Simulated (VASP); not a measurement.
Here is a VASP 6.6.1 calculation.

File INCAR:

```
ALGO = Normal
EDIFF = 1E-6
ENCUT = 520
GGA = PE
ISIF = 2
ISMEAR = 0
ISYM = 0
IVDW = 12
LASPH = True
LCHARG = True
LELF = True
LREAL = False
LVHAR = True
LWAVE = False
NBANDS = 15
NELM = 80
PREC = Accurate
SIGMA = 0.005
```

File KPOINTS:

```
k-points
0
Gamma
  1 1 1
```

Contents of POSCAR:

```
HO
1.0
   14.0000000000      0.0000000000      0.0000000000
    0.0000000000     14.5000000000      0.0000000000
    0.0000000000      0.0000000000     15.0000000000
O H
2 2
Direct
    0.4538078077      0.5189988608      0.5244575539
    0.5444587010      0.5197596106      0.4758933737
    0.4158941639      0.4799032808      0.4850264212
    0.5841083943      0.4843547889      0.5170574125
```

Potentials or basis: VASP PAW PBE potentials, release 64 (O, H).

Command:

```bash
$ cat potpaw_PBE.64/O/POTCAR potpaw_PBE.64/H/POTCAR > POTCAR
$ mpirun -np 1 vasp_gam > vasp.out
```

Question: Predict the gap between the frontier levels.

Answer: 4.92 eV.

Question: What does it give for the largest force?

Answer: 0.188 eV/Å.

Question: What does it give for the dispersion energy per atom?

Answer: -0.006 eV.

Forces on the atoms (eV/Å):
```
O   -0.109  0.057  0.142
O    0.106  0.055 -0.145
H   -0.076 -0.059 -0.058
H    0.078 -0.053  0.061
```

Run time: a run of the PBE+D3(BJ) single point behind this (4 atoms in its input) took 3.1 min (wall time) on one MPI rank of Intel Xeon Platinum 8488C (Sapphire Rapids). The host was shared, so the time is rough.
